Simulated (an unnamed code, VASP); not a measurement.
One calculation of InAgTe2, two programs

INCAR

```
PREC = Accurate ; ENCUT = 500
EDIFF = 1E-6 ; ISMEAR = -1
SIGMA = 0.02 ; LREAL = F
LASPH = T ; NELM = 120
ALGO = Normal ; ISIF = 2
LWAVE = F ; LCHARG = F
GGA = PE ; NBANDS = 46
GGA_COMPAT = F
```

Contents of KPOINTS:

```
regular mesh
0
Gamma
  6 6 6
```

Contents of POSCAR:

```
InAgTe2
1.0
   -3.2578903588      3.2578903588      6.4234145093
    3.2578903588     -3.2578903588      6.4234145093
    3.2578903588      3.2578903588     -6.4234145093
In Ag Te
2 2 4
Direct
    0.5000000000      0.5000000000      0.0000000000
    0.2500000000      0.7500000000      0.5000000000
    0.0000000000      0.0000000000      0.0000000000
    0.7500000000      0.2500000000      0.5000000000
    0.3750000000      0.3719630006      0.4969630006
    0.6280369994      0.1250000000      1.0030369994
    0.8750000000      0.8780369994      0.5030369994
    0.1219630006      0.6250000000     -0.0030369994
```

Input for the unnamed code:

```yaml
crystal:
  lattice:
    - [-3.2578903588, 3.2578903588, 6.4234145093]
    - [3.2578903588, -3.2578903588, 6.4234145093]
    - [3.2578903588, 3.2578903588, -6.4234145093]
  atoms:
    - { symbol: In, position: [0.5, 0.5, 0.0] }
    - { symbol: In, position: [0.25, 0.75, 0.5] }
    - { symbol: Ag, position: [0.0, 0.0, 0.0] }
    - { symbol: Ag, position: [0.75, 0.25, 0.5] }
    - { symbol: Te, position: [0.375, 0.3719630006, 0.4969630006] }
    - { symbol: Te, position: [0.6280369994, 0.125, 1.0030369994] }
    - { symbol: Te, position: [0.875, 0.8780369994, 0.5030369994] }
    - { symbol: Te, position: [0.1219630006, 0.625, -0.0030369994] }
kpoints:
  mp_grid: { grid: [6, 6, 6] }
  band_path:
    path:
      - [0.0, 0.0, 0.0]
      - [0.0, 0.0, 0.5]
      - [0.25, 0.25, 0.25]
      - [0.0, 0.5, 0.0]
      - [0.5, 0.5, -0.5]
      - [0.3143103748, 0.6856896252, -0.3143103748]
      - [-0.3143103748, 0.3143103748, 0.3143103748]
      - [-0.1286207497, 0.1286207497, 0.5]
      - [0.5, 0.5, -0.1286207497]
    npoints: 1
hamiltonian:
  xc: pbe
scf:
  occupations: { method: fermi_dirac, width: 0.02 }
  n_extra_bands: 6
output:
  forces: true
  stress: true
  eigenvalues: true
```

Alike in both runs: task single point; functional PBE; k mesh 6 × 6 × 6; occupations fermi-dirac, width 0.02 eV; no spin polarisation.

|  | VASP | unnamed code |
| --- | --- | --- |
| version | VASP 6.6.1 | unnamed code |
| potentials or method | VASP PAW PBE potentials, release 64 (In_d, Ag, Te) | plane waves, PAW |
| plane-wave cutoff (eV) | 500 | 420 |
| valence electrons in the cell | 72 | 128 |

```tsv
	VASP	unnamed code	unnamed code less VASP
pressure (GPa)	1.1	1.2	+0.03
rms of the force components (eV/Å)	0.061	0.058	-0.0031
```

Atom by atom the forces differ by 0.003 eV/Å (rms over components). VASP's potentials hold 72 valence electrons a cell and the unnamed code's 128, so a difference there can come from the potentials and not from the codes.

Spin-orbit coupling is off throughout.

Run times:

|  | unnamed code | VASP |
| --- | --- | --- |
| wall time | 41 s | not given |
| run on | 2 threads | 1 core |
| processor | Arm Neoverse V1 | AMD EPYC 7R43 (Zen 3) |
| launch command | `dft run input.yaml --threads 2 --pin off --max-ram 3686MiB --backend cpu --events-out ev --progress --plain --runs-dir out` | `mpirun -np 1 vasp_std > vasp.out` |

Each time is that of a single run on a shared host, so it is rough. A time includes anything else that the run computed. The unnamed code was a development build.
